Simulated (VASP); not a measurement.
# DyMgF (P-6m2) in VASP: notebook, part 2 of 2

VASP 6.6.1.

## (5) Relaxation of cell and atoms, PBE

This run uses another cell than the first one, of 20.25 Å³/atom.

INCAR

```
SYSTEM = DyMgF
PREC = Accurate
ENCUT = 600
EDIFF = 1E-7
ISMEAR = 0
SIGMA = 0.2
LREAL = .FALSE.
LASPH = .TRUE.
NELM = 200
ALGO = Normal
ISIF = 3
LWAVE = .FALSE.
LCHARG = .FALSE.
GGA = PE
IBRION = 2
NSW = 36
EDIFFG = -0.08
GGA_COMPAT = .FALSE.
NELMIN = 4
LMAXMIX = 6
```

KPOINTS

```
regular mesh
0
G
  6 6 5
  0 0 0
```

POSCAR

```
DyMgF
1.0
    3.9661512500      0.0000000000      0.0000000000
   -1.9830756300      3.4347877400      0.0000000000
    0.0000000000      0.0000000000      4.4589665500
Dy Mg F
1 1 1
Direct
    0.6666666700      0.3333333300      0.0000000000
    0.0000000000      0.0000000000      0.5000000000
    0.3333333300      0.6666666700      0.5000000000
```

Potentials or basis: VASP PAW PBE potentials, release 64 (Dy_3, Mg, F), 4f in core.

Command:

```
> cat potpaw_PBE.64/Dy_3/POTCAR potpaw_PBE.64/Mg/POTCAR potpaw_PBE.64/F/POTCAR > POTCAR
> mpirun -np 1 vasp_std > vasp.out
```

OUTCAR:

```text
SYSTEM = DyMgF
   PREC = Accurate
   ENCUT = 600
   EDIFF = 1E-7
   ISMEAR = 0
   LREAL = .FALSE.
   LASPH = .TRUE.
   NELM = 200
   ISIF = 3
   GGA = PE
   IBRION = 2
   NSW = 36
   EDIFFG = -0.08
   NELMIN = 4

 ion  position               nearest neighbor table
   1  0.667  0.333  0.000-   2 3.20   2 3.20   2 3.20   2 3.20   2 3.20   2 3.20
   2  0.000  0.000  0.500-   3 2.29   3 2.29   3 2.29   1 3.20   1 3.20   1 3.20   1 3.20   1 3.20
                             1 3.20
   3  0.333  0.667  0.500-   2 2.29   2 2.29   2 2.29

  LATTYP: Found a hexagonal cell.
 ALAT       =     3.9661512500
 C/A-ratio  =     1.1242552966

  Lattice vectors:

 A1 = (   3.9661512500,   0.0000000000,   0.0000000000)
 A2 = (  -1.9830756300,   3.4347877400,   0.0000000000)
 A3 = (   0.0000000000,   0.0000000000,   4.4589665500)

Analysis of symmetry for initial positions (statically):
=====================================================================
 Subroutine PRICEL returns:
 Original cell was already a primitive cell.

 Routine SETGRP: Setting up the symmetry group for a
 hexagonal supercell.

 Subroutine GETGRP returns: Found 12 space group operations
 (whereof 12 operations were pure point group operations)
 out of a pool of 24 trial point group operations.

The static configuration has the point symmetry D_3h.

Analysis of symmetry for dynamics (positions and initial velocities):
=====================================================================
 Subroutine PRICEL returns:
 Original cell was already a primitive cell.

 Routine SETGRP: Setting up the symmetry group for a
 hexagonal supercell.

 Subroutine GETGRP returns: Found 12 space group operations
 (whereof 12 operations were pure point group operations)
 out of a pool of 24 trial point group operations.

The dynamic configuration has the point symmetry D_3h.

 Subroutine INISYM returns: Found 12 space group operations
[... 120 lines left out ...]
   GGA     = PE    functional components
   LHFCALC =     F    Hartree Fock is set to
   AEXX    =    0.0000 exact exchange contribution
   IVDW    =     0    specifies the selected vdW correction
   LEPSILON=     F    determine dielectric tensor
   LRPA    =     F    only Hartree local field effects (RPA)
 conjugate gradient relaxation of ions
 non-spin polarized calculation
 Gauss-broadening in eV      SIGMA  =   0.20
  energy-cutoff  :      600.00
  volume of cell :       60.74
 maximum number of plane-waves:      2058
 NGX is ok and might be reduce to    32
   NGX = 15   NGY = 15   NGZ = 17

--------------------------------------- Ionic step        1  -------------------------------------------

 number of electron      17.9999998 magnetization

 Free energy of the ion-electron system (eV)
  ---------------------------------------------------
  ext. energy  EPLUGINS =         0.00000000
  ---------------------------------------------------
  free energy    TOTEN  =       -10.82940575 eV

  energy without entropy =      -10.81599047  energy(sigma->0) =      -10.82269811

------------------------ aborting loop because EDIFF is reached ----------------------------------------

  FORCE on cell =-STRESS in cart. coord.  units (eV):
  Direction    XX          YY          ZZ          XY          YZ          ZX
  --------------------------------------------------------------------------------------
  -------------------------------------------------------------------------------------
  Total        0.1836024      0.1836024      1.9250862     -0.0000000     -0.0000000      0.0000000
  in kB        4.8426779      4.8426780     50.7758692     -0.0000000     -0.0000000      0.0000000
  external PRESSURE =      20.1537417 kB  Pullay stress =       0.0000000 kB
[... 92 lines left out ...]
  FREE ENERGIE OF THE ION-ELECTRON SYSTEM (eV)
  ---------------------------------------------------
  free  energy   TOTEN  =       -10.9303822907 eV

  energy  without entropy=      -10.9068480755  energy(sigma->0) =      -10.91861518

[... ionic steps 4 to 10 ...]

--------------------------------------- Ionic step       11  -------------------------------------------

 number of electron      18.0000022 magnetization

------------------------ aborting loop because EDIFF is reached ----------------------------------------
[... 69 lines left out ...]
--------------------------------------- Ionic step       13  -------------------------------------------

 number of electron      17.9999986 magnetization

 Free energy of the ion-electron system (eV)
  ---------------------------------------------------
  ext. energy  EPLUGINS =         0.00000000
  ---------------------------------------------------
  free energy    TOTEN  =       -11.52012454 eV

  energy without entropy =      -11.48552329  energy(sigma->0) =      -11.50282391

 E-fermi :   3.3417     XC(G=0):  -9.2646

 val. band max:        3.3076661682   @ k =   0.3333   0.3333   0.2000
 cond. band min:       3.3687355875   @ k =   0.1667   0.1667   0.0000
 fundamental gap:      0.0610694194
 Fermi energy:         3.3416501021

 k-point     1 :       0.0000    0.0000    0.0000
  band No.  band energies     occupation
      1     -22.5958      2.00000
      2     -20.4855      2.00000
      3     -20.0890      2.00000
      4     -20.0890      2.00000
      5      -4.2394      2.00000
      6      -4.2394      2.00000
      7      -3.9421      2.00000
      8      -1.2394      2.00000
      9       2.0610      2.00000
     10       4.0866      0.00000
     11       5.2442      0.00000
     12       5.2442      0.00000
     13       7.3359      0.00000
[... 348 lines left out ...]
  FREE ENERGIE OF THE ION-ELECTRON SYSTEM (eV)
  ---------------------------------------------------
  free  energy   TOTEN  =       -11.5201245431 eV

  energy  without entropy=      -11.4855232856  energy(sigma->0) =      -11.50282391

 reached required accuracy - stopping structural energy minimisation
```

OSZICAR:

```text
N       E                     dE             d eps       ncg     rms          rms(c)
DAV:   1     0.112445488750E+03    0.11245E+03   -0.93874E+03   546   0.140E+03
DAV:   2     0.731571614613E+01   -0.10513E+03   -0.10098E+03   567   0.336E+02
DAV:   3    -0.107881131450E+02   -0.18104E+02   -0.17652E+02   792   0.977E+01
[... 143 lines left out ...]
DAV:   4    -0.115202235334E+02    0.52121E-03   -0.88841E-04   717   0.238E-01    0.115E-01
DAV:   5    -0.115201205223E+02    0.10301E-03   -0.36577E-04   585   0.118E-01    0.207E-02
DAV:   6    -0.115201235567E+02   -0.30344E-05   -0.23514E-05   664   0.396E-02    0.113E-02
DAV:   7    -0.115201245516E+02   -0.99489E-06   -0.24987E-06   706   0.971E-03    0.184E-03
DAV:   8    -0.115201245431E+02    0.85117E-08   -0.34180E-07   618   0.288E-03
  13 F= -.11520125E+02 E0= -.11502824E+02  d E =-.314427E-01
```

CONTCAR:

```text
DyMgF
   1.00000000000000
     3.5170999486076084    0.0000000006188238   -0.0000000000000000
    -1.7585499782017828    3.0458979043457024   -0.0000000000000000
     0.0000000000000000   -0.0000000000000000    6.0008283407516583
  Dy              Mg              F
     1     1     1
Direct
     0.6666666699999979    0.3333333300000021    0.0000000000000000
     0.0000000000000000    0.0000000000000000    0.5000000000000000
     0.3333333300000021    0.6666666699999979    0.5000000000000000

  0.00000000E+00  0.00000000E+00  0.00000000E+00
  0.00000000E+00  0.00000000E+00  0.00000000E+00
  0.00000000E+00  0.00000000E+00  0.00000000E+00
```

Wall time 3 min (1 thread of Intel Xeon 8481C, shared host); peak memory 0.21 GiB.

What came out:

| Property | Result |
| --- | --- |
| Free energy | -11.5201 eV |
| Relaxed volume | 21.43 Å³/atom |
| Relaxed cell | a = 3.517 Å, b = 3.517 Å, c = 6.001 Å, α = 90.00°, β = 90.00°, γ = 120.00° |
| Space group after relaxing (to 0.1 Å) | P-6m2 (No. 187) |
| Energy gained by relaxing | 230.2 meV/atom |
| Ionic steps | 13 |
| Pressure after relaxing | -0.1 GPa |
| Band gap on the k mesh | zero (bands 9 and 10 overlap by 0.20 eV) |

Step by step:
```tsv
step	energy change (eV)	largest force (eV/Å)	pressure (GPa)	volume (Å³)
1	0.0000	0.0000	2.02	60.74
2	-0.0505	0.0000	0.27	62.99
3	-0.1010	0.0000	-2.79	68.20
4	-0.1305	0.0000	-2.92	68.53
5	-0.2281	0.0000	-3.29	69.42
6	-0.4257	0.0000	-4.06	70.80
7	-0.5049	0.0000	-5.80	72.09
8	-0.5337	0.0000	-4.77	71.56
9	-0.5513	0.0000	-5.04	71.76
10	-0.6579	0.0000	-2.40	67.10
11	-0.6593	0.0000	-2.06	66.64
12	-0.6863	0.0000	-0.80	65.12
13	-0.6907	0.0000	-0.10	64.29
```

Final structure:
```xyz
3
Lattice="3.5171 0.0000 0.0000 -1.7585 3.0459 0.0000 0.0000 0.0000 6.0008" Properties=species:S:1:pos:R:3 pbc="T T T"
Dy    1.7585    1.0153    0.0000
Mg    0.0000    0.0000    3.0004
F     0.0000    2.0306    3.0004
```

Caveat: a cell axis changed by over 15 % at a fixed basis, so the end point is rough; spin-orbit coupling is left out, which moves the levels of the heavy elements; the 4f electrons are frozen in the core, so they carry no moment and show no levels; the run has no spin polarisation. With open d or f shells a metallic result of PBE can be an artefact of self-interaction; +U or a hybrid may open a gap.

## (6) Summary

| cell | k mesh | smearing | gap on the mesh (eV) | pressure (GPa) | relaxed volume (Å³/atom) |
| --- | --- | --- | --- | --- | --- |
| relaxed from a = 3.571, b = 3.571, c = 4.759 Å, angles 90.0, 90.0, 120.0°, 3 atoms, atomic positions A | 6 × 6 × 4 | gaussian 0.2 eV | none | -0.3 | 25.02 |
| relaxed from a = 3.864, b = 3.864, c = 5.499 Å, angles 90.0, 90.0, 120.0°, 3 atoms, atomic positions B | 6 × 6 × 4 | gaussian 0.1 eV | none | -0.1 | 24.59 |
| relaxed from a = 4.290, b = 4.290, c = 3.470 Å, angles 90.0, 90.0, 120.0°, 3 atoms, atomic positions C | 5 × 5 × 6 | gaussian 0.2 eV | none | 0.1 | 20.07 |
| relaxed from a = 3.966, b = 3.966, c = 4.459 Å, angles 90.0, 90.0, 120.0°, 3 atoms, atomic positions C | 6 × 6 × 5 | gaussian 0.2 eV | none | -0.1 | 21.43 |

Alike in all rows: task relaxation of cell and atoms; level PBE; potentials or basis VASP PAW PBE potentials, release 64 (Dy_3, Mg, F), 4f in core; no spin polarisation; cutoff (eV) 600.

Caveats: spin-orbit coupling is left out, which moves the levels of the heavy elements; the 4f electrons are frozen in the core, so they carry no moment and show no levels; the run has no spin polarisation; a cell axis changed by over 15 % at a fixed basis, so the end point is rough (at least some runs); the volume moved by over 15 % at a fixed basis, so the end points are rough (at least some runs).

Absolute energies hang on the potentials; compare differences alone.

The gap in the log of VASP goes by the Fermi energy; the results here count the filled bands.